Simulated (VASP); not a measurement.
# HfH3F (Amm2) in VASP: single point with PBE

Aim: the single point of HfH3F with PBE.

Everything below comes from runs of VASP 6.6.1. Logs are shortened: lines on timing, memory, paths and dates and some standing lists are left out, and cuts for length are marked.

## 1. The cell of the first run

The structure is orthorhombic, space group Amm2 (No. 38). Conventional cell: a = 3.413 Å, b = 5.882 Å, c = 4.747 Å, α = 90.00°, β = 90.00°, γ = 90.00°. Within 2.6 Å of Hf (site symmetry mm2) lie 6 H at 1.95 to 1.99 Å and 2 F at 2.15 Å. H (site symmetry mm2) has 2 Hf at 1.95 Å and 4 H at 2.14 Å and 2 F at 2.26 to 2.49 Å within 2.6 Å. Within 2.7 Å of H (site symmetry m) lie 2 Hf at 1.98 to 1.99 Å and 5 H at 2.14 to 2.49 Å and 4 F at 2.59 to 2.69 Å. F (site symmetry mm2) has 2 Hf at 2.15 Å and 12 H at 2.26 to 2.94 Å within 3.0 Å.

The cell was generated, and may not be a known phase.

## 2. Single point, PBE

INCAR

```
ALGO = Normal
EDIFF = 1E-6
ENCUT = 600
GGA = PE
GGA_COMPAT = False
ISIF = 2
ISMEAR = 0
LASPH = True
LCHARG = False
LREAL = False
LWAVE = False
NBANDS = 18
NELM = 120
PREC = Accurate
SIGMA = 0.15
```

KPOINTS

```
k-points
0
Gamma
  3 3 3
```

POSCAR

```
HfH3F
1.0
    3.4131528766      0.0000000000      0.0000000000
    0.0000000000      2.9409849781      2.3732537086
    0.0000000000     -2.9409849781      2.3732537086
Hf H F
1 3 1
Direct
    0.0000000000      0.1019053489      0.1019053489
    0.5000000000      0.9029522499      0.9029522499
    0.0000000000      0.9388168641      0.5692202653
    0.0000000000      0.5692202653      0.9388168641
    0.5000000000      0.3791052317      0.3791052317
```

Potentials or basis: VASP PAW PBE potentials, release 64 (Hf_pv, H, F).

Launch:

```sh
$ cat potpaw_PBE.64/Hf_pv/POTCAR potpaw_PBE.64/H/POTCAR potpaw_PBE.64/F/POTCAR > POTCAR
$ mpirun -np 1 vasp_std > vasp.out
```

OUTCAR:

```text
EDIFF = 1E-6
   ENCUT = 600
   GGA = PE
   ISIF = 2
   ISMEAR = 0
   LASPH = True
   LREAL = False
   NELM = 120
   PREC = Accurate

 ion  position               nearest neighbor table
   1  0.000  0.102  0.102-   2 1.95   2 1.95   4 1.98   3 1.98   4 1.99   3 1.99   5 2.15   5 2.15

   2  0.500  0.903  0.903-   1 1.95   1 1.95
   3  0.000  0.939  0.569-   1 1.98   1 1.99
   4  0.000  0.569  0.939-   1 1.98   1 1.99
   5  0.500  0.379  0.379-   1 2.15   1 2.15

  LATTYP: Found a base centered orthorhombic cell.
 ALAT       =     4.7465074172
 B/A-ratio  =     1.2392206393
 C/A-ratio  =     0.7190872312

  Lattice vectors:

 A1 = (   0.0000000000,   2.9409849781,   2.3732537086)
 A2 = (   0.0000000000,  -2.9409849781,   2.3732537086)
 A3 = (   3.4131528766,   0.0000000000,   0.0000000000)

Analysis of symmetry for initial positions (statically):
=====================================================================
 Subroutine PRICEL returns:
 Original cell was already a primitive cell.

 Routine SETGRP: Setting up the symmetry group for a
 base centered orthorhombic supercell.

 Subroutine GETGRP returns: Found  4 space group operations
 (whereof  4 operations were pure point group operations)
 out of a pool of  8 trial point group operations.

The static configuration has the point symmetry C_2v.

Analysis of symmetry for dynamics (positions and initial velocities):
=====================================================================
 Subroutine PRICEL returns:
 Original cell was already a primitive cell.

 Routine SETGRP: Setting up the symmetry group for a
 base centered orthorhombic supercell.

 Subroutine GETGRP returns: Found  4 space group operations
 (whereof  4 operations were pure point group operations)
 out of a pool of  8 trial point group operations.

The dynamic configuration has the point symmetry C_2v.

 Subroutine INISYM returns: Found  4 space group operations
 (whereof  4 operations are pure point group operations),
 and found     1 'primitive' translations

----------------------------------------------------------------------------------------

                                     Primitive cell

  volume of cell :      47.6456

  direct lattice vectors                    reciprocal lattice vectors
     3.413152877  0.000000000  0.000000000     0.292984240  0.000000000  0.000000000
     0.000000000  2.940984978  2.373253709     0.000000000  0.170011069  0.210681226
     0.000000000 -2.940984978  2.373253709     0.000000000 -0.170011069  0.210681226

  length of vectors
     3.413152877  3.779117067  3.779117067     0.292984240  0.270721891  0.270721891

  position of ions in fractional coordinates (direct lattice)
     0.000000000  0.101905349  0.101905349
     0.500000000  0.902952250  0.902952250
     0.000000000  0.938816864  0.569220265
     0.000000000  0.569220265  0.938816864
     0.500000000  0.379105232  0.379105232

  ion indices of the primitive-cell ions
   primitive index   ion index
                 1           1
                 2           2
                 3           3
                 4           4
                 5           5

----------------------------------------------------------------------------------------

 KPOINTS: k-points

Automatic generation of k-mesh.
 Grid dimensions read from file:
 generate k-points for:    3    3    3

 Generating k-lattice:

  Cartesian coordinates                     Fractional coordinates (reciprocal lattice)
     0.097661413  0.000000000  0.000000000     0.333333333  0.000000000  0.000000000
     0.000000000  0.056670356  0.070227075     0.000000000  0.333333333  0.000000000
     0.000000000 -0.056670356  0.070227075     0.000000000  0.000000000  0.333333333

  Length of vectors
     0.097661413  0.090240630  0.090240630

  Shift w.r.t. Gamma in fractional coordinates (k-lattice)
     0.000000000  0.000000000  0.000000000

 Subroutine IBZKPT returns following result:
 ===========================================

 Found      8 irreducible k-points:

 Following reciprocal coordinates:
            Coordinates               Weight
  0.000000  0.000000  0.000000      1.000000
  0.333333  0.000000  0.000000      2.000000
  0.000000  0.333333  0.000000      4.000000
  0.333333  0.333333  0.000000      8.000000
  0.000000  0.333333  0.333333      2.000000
  0.333333  0.333333  0.333333      4.000000
  0.000000 -0.333333  0.333333      2.000000
  0.333333 -0.333333  0.333333      4.000000
   k-points           NKPTS =      8   k-points in BZ     NKDIM =      8   number of bands    NBANDS=     18
   number of dos      NEDOS =    301   number of ions     NIONS =      5
   total plane-waves  NPLWV =  25200
   dimension x,y,z NGX =    28 NGY =   30 NGZ =   30
   dimension x,y,z NGXF=    56 NGYF=   60 NGZF=   60
   ions per type =               1   3   1
   NGX,Y,Z   is equivalent  to a cutoff of  13.64, 13.20, 13.20 a.u.
   NGXF,Y,Z  is equivalent  to a cutoff of  27.28, 26.39, 26.39 a.u.
 SYSTEM =  unknown system
   PREC   = accura    normal or accurate (medium, high low for compatibility)
   ISTART =      0    job   : 0-new  1-cont  2-samecut
   ICHARG =      2    charge: 1-file 2-atom 10-const
   ISPIN  =      1    spin polarized calculation?
   LNONCOLLINEAR =      F non collinear calculations
   LSORBIT =      F    spin-orbit coupling
   LASPH  =      T    aspherical Exc in radial PAW
   ENCUT  =  600.0 eV  44.10 Ry    6.64 a.u.   6.82  7.55  7.55*2*pi/ulx,y,z
   NELM   =    120;   NELMIN=  2; NELMDL= -5     # of ELM steps
   EDIFF  = 0.1E-05   stopping-criterion for ELM
   LREAL  =      F    real-space projection
   EDIFFG = 0.1E-04   stopping-criterion for IOM
   NSW    =      0    number of steps for IOM
   IBRION =     -1    ionic relax: 0-MD 1-quasi-New 2-CG
   NFREE  =      0    steps in history (QN), initial steepest desc. (CG)
   ISIF   =      2    stress and relaxation
   ISYM   =      2    0-nonsym 1-usesym 2-fastsym
   POTIM  = 0.5000    time-step for ionic-motion
   TEBEG  =    0.0;   TEEND  =   0.0 temperature during run
   PSTRESS=    0.0 pullay stress
   NELECT =      20.0000    total number of electrons
   NUPDOWN=      -1.0000    fix difference up-down
   EMIN   =  10.00;   EMAX   =-10.00  energy-range for DOS
   EFERMI =   0.00;   METHOD = LEGACY
   ISMEAR =     0;   SIGMA  =   0.15  broadening in eV -4-tet -1-fermi 0-gaus
   EFERMI_NEDOS =   21; number of points for ismear=-14 and -15
   IALGO  =     38    algorithm
   IMIX   =      4    mixing-type and parameters
     AMIX     =   0.40;   BMIX     =  1.00
     AMIX_MAG =   1.60;   BMIX_MAG =  1.00
  volume/ion in A,a.u.               =       9.53        64.31
  Fermi-wavevector in a.u.,A,eV,Ry     =   1.225775  2.316378 20.443069  1.502523
  Thomas-Fermi vector in A             =   2.360800
   LORBIT       =      0    0 simple, 1 ext, 2 COOP (PROOUT), +10 PAW based schemes
   GGA     = PE    functional components
   LHFCALC =     F    Hartree Fock is set to
   AEXX    =    0.0000 exact exchange contribution
   IVDW    =     0    specifies the selected vdW correction
   LEPSILON=     F    determine dielectric tensor
   LRPA    =     F    only Hartree local field effects (RPA)
 non-spin polarized calculation
 Gauss-broadening in eV      SIGMA  =   0.15
  energy-cutoff  :      600.00
  volume of cell :       47.65
 maximum number of plane-waves:      1631
 NGX is ok and might be reduce to    28
   NGX = 13   NGY = 15   NGZ = 15

 number of electron      19.9999994 magnetization

 Free energy of the ion-electron system (eV)
  ---------------------------------------------------
  ext. energy  EPLUGINS =         0.00000000
  ---------------------------------------------------
  free energy    TOTEN  =       -26.67614980 eV

  energy without entropy =      -26.67614980  energy(sigma->0) =      -26.67614980

 E-fermi :   1.4650     XC(G=0):  -9.8375

 val. band max:        0.7028395487   @ k =   0.0000  -0.3333   0.3333
 cond. band min:       3.3476543910   @ k =   0.3333  -0.3333   0.3333
 fundamental gap:      2.6448148423
 Fermi energy:         1.4650150858

 k-point     1 :       0.0000    0.0000    0.0000
  band No.  band energies     occupation
      1     -29.3236      2.00000
      2     -29.3199      2.00000
      3     -29.2384      2.00000
      4     -22.2254      2.00000
      5      -5.0593      2.00000
      6      -4.4880      2.00000
      7      -4.3984      2.00000
      8      -3.7768      2.00000
      9      -0.7035      2.00000
     10      -0.2680      2.00000
     11       4.2668      0.00000
     12       5.5068      0.00000
     13       6.2570      0.00000
     14       7.1604      0.00000
     15      10.8142      0.00000
     16      12.1520      0.00000
     17      12.8796      0.00000
     18      13.0535      0.00000

 k-point     2 :       0.3333    0.0000    0.0000
  band No.  band energies     occupation
      1     -29.5387      2.00000
      2     -29.3066      2.00000
      3     -29.2416      2.00000
      4     -22.0778      2.00000
      5      -5.6827      2.00000
      6      -3.7724      2.00000
      7      -3.4789      2.00000
      8      -2.8339      2.00000
      9      -1.3469      2.00000
     10      -0.9505      2.00000
     11       4.1532      0.00000
     12       4.8125      0.00000
     13       6.7514      0.00000
     14       7.7896      0.00000
     15       8.5444      0.00000
     16      12.3860      0.00000
     17      13.1536      0.00000
     18      13.4532      0.00000

 k-point     3 :       0.0000    0.3333    0.0000
  band No.  band energies     occupation
      1     -29.3932      2.00000
      2     -29.3178      2.00000
      3     -29.2345      2.00000
      4     -22.1933      2.00000
      5      -5.5449      2.00000
      6      -4.4427      2.00000
      7      -4.0120      2.00000
      8      -2.7354      2.00000
      9      -1.0785      2.00000
     10       0.3453      2.00000
     11       4.0460      0.00000
     12       4.9995      0.00000
     13       6.3569      0.00000
     14       6.4657      0.00000
     15      10.1942      0.00000
     16      10.6123      0.00000
     17      11.4786      0.00000
     18      13.9581      0.00000

 k-point     4 :       0.3333    0.3333    0.0000
  band No.  band energies     occupation
      1     -29.5315      2.00000
      2     -29.3570      2.00000
      3     -29.2537      2.00000
      4     -22.0746      2.00000
      5      -5.0815      2.00000
      6      -4.1783      2.00000
      7      -3.6027      2.00000
      8      -2.4531      2.00000
      9      -1.1791      2.00000
     10      -0.4310      2.00000
     11       3.6746      0.00000
     12       4.5143      0.00000
     13       6.4181      0.00000
     14       7.2663      0.00000
     15       9.4080      0.00000
     16      10.9916      0.00000
     17      11.7603      0.00000
     18      13.3396      0.00000

 k-point     5 :       0.0000    0.3333    0.3333
  band No.  band energies     occupation
      1     -29.3959      2.00000
      2     -29.3772      2.00000
      3     -29.2308      2.00000
      4     -22.1743      2.00000
      5      -5.3396      2.00000
      6      -4.4550      2.00000
      7      -4.1232      2.00000
      8      -2.2826      2.00000
      9      -0.1928      2.00000
     10       0.1466      2.00000
     11       3.6642      0.00000
     12       4.6469      0.00000
     13       6.2885      0.00000
     14       6.4306      0.00000
     15       7.9537      0.00000
     16      10.2391      0.00000
     17      12.2883      0.00000
     18      13.5538      0.00000

 k-point     6 :       0.3333    0.3333    0.3333
  band No.  band energies     occupation
      1     -29.5250      2.00000
      2     -29.3807      2.00000
      3     -29.2893      2.00000
      4     -22.0701      2.00000
      5      -4.6838      2.00000
      6      -4.1634      2.00000
      7      -3.9368      2.00000
      8      -2.0851      2.00000
      9      -0.5185      2.00000
     10      -0.4664      2.00000
     11       3.5976      0.00000
     12       4.2409      0.00000
     13       6.4154      0.00000
     14       6.6771      0.00000
     15       8.5193      0.00000
     16      10.6612      0.00000
     17      12.4667      0.00000
     18      13.1425      0.00000

 k-point     7 :       0.0000   -0.3333    0.3333
  band No.  band energies     occupation
      1     -29.3970      2.00000
      2     -29.3712      2.00000
      3     -29.2311      2.00000
      4     -22.1858      2.00000
      5      -4.7514      2.00000
      6      -4.4265      2.00000
      7      -4.4238      2.00000
      8      -2.5070      2.00000
      9      -1.2064      2.00000
     10       0.7028      2.00000
     11       3.7351      0.00000
     12       4.5689      0.00000
     13       6.2091      0.00000
     14       6.8389      0.00000
     15       8.0494      0.00000
     16      11.4746      0.00000
     17      11.6272      0.00000
     18      13.0032      0.00000

 k-point     8 :       0.3333   -0.3333    0.3333
  band No.  band energies     occupation
      1     -29.5260      2.00000
      2     -29.3815      2.00000
      3     -29.2854      2.00000
      4     -22.0684      2.00000
      5      -4.9491      2.00000
      6      -3.9961      2.00000
      7      -3.8909      2.00000
      8      -1.5906      2.00000
      9      -1.1237      2.00000
     10      -0.5330      2.00000
     11       3.3477      0.00000
     12       4.2030      0.00000
     13       6.4418      0.00000
     14       7.8950      0.00000
     15       8.4315      0.00000
     16      10.9867      0.00000
     17      11.5754      0.00000
     18      12.5910      0.00000

------------------------ aborting loop because EDIFF is reached ----------------------------------------

  FORCE on cell =-STRESS in cart. coord.  units (eV):
  Direction    XX          YY          ZZ          XY          YZ          ZX
  --------------------------------------------------------------------------------------
  -------------------------------------------------------------------------------------
  Total       -0.5148677     -0.1615884     -0.3828134      0.0000000      0.0000000      0.0000000
  in kB      -17.3134461     -5.4337285    -12.8728581      0.0000000      0.0000000      0.0000000
  external PRESSURE =     -11.8733442 kB  Pullay stress =       0.0000000 kB

 VOLUME and BASIS-vectors are now :
 -----------------------------------------------------------------------------
  energy-cutoff  :      600.00
  volume of cell :       47.65
      direct lattice vectors                 reciprocal lattice vectors
     3.413152877  0.000000000  0.000000000     0.292984240  0.000000000  0.000000000
     0.000000000  2.940984978  2.373253709     0.000000000  0.170011069  0.210681226
     0.000000000 -2.940984978  2.373253709     0.000000000 -0.170011069  0.210681226

 POSITION                                       TOTAL-FORCE (eV/Angst)
 -----------------------------------------------------------------------------------
      0.00000      0.00000      0.48369         0.000000      0.000000      0.133346
      1.70658      0.00000      4.28587         0.000000      0.000000      0.017264
      0.00000      1.08698      3.57895         0.000000      0.006922      0.010872
      0.00000     -1.08698      3.57895         0.000000     -0.006922      0.010872
      1.70658      0.00000      1.79943         0.000000      0.000000     -0.172353
 -----------------------------------------------------------------------------------
    total drift:                                0.000000      0.000000     -0.000165

  FREE ENERGIE OF THE ION-ELECTRON SYSTEM (eV)
  ---------------------------------------------------
  free  energy   TOTEN  =       -26.6761497980 eV

  energy  without entropy=      -26.6761497980  energy(sigma->0) =      -26.67614980
```

Run time: 14 s. Hardware: 1 thread of Intel Xeon 8481C, shared host; peak memory 0.16 GiB.

Results:

* Free energy: -26.6761 eV
* Pressure: -1.2 GPa
* Largest force: 0.172 eV/Å
* Band gap on the k mesh: 2.64 eV (least direct gap 3.03 eV)

Forces on the atoms (eV/Å):
```
Hf   0.000  0.000  0.133
H    0.000  0.000  0.017
H    0.000  0.007  0.011
H    0.000 -0.007  0.011
F    0.000  0.000 -0.172
```

Stress tensor (GPa, compression positive):
```
-1.73  0.00  0.00
 0.00 -0.54  0.00
 0.00  0.00 -1.29
```

Caveat: the k points lie up to 0.61 Å⁻¹ apart; spin-orbit coupling is left out, which moves the levels of the heavy elements.
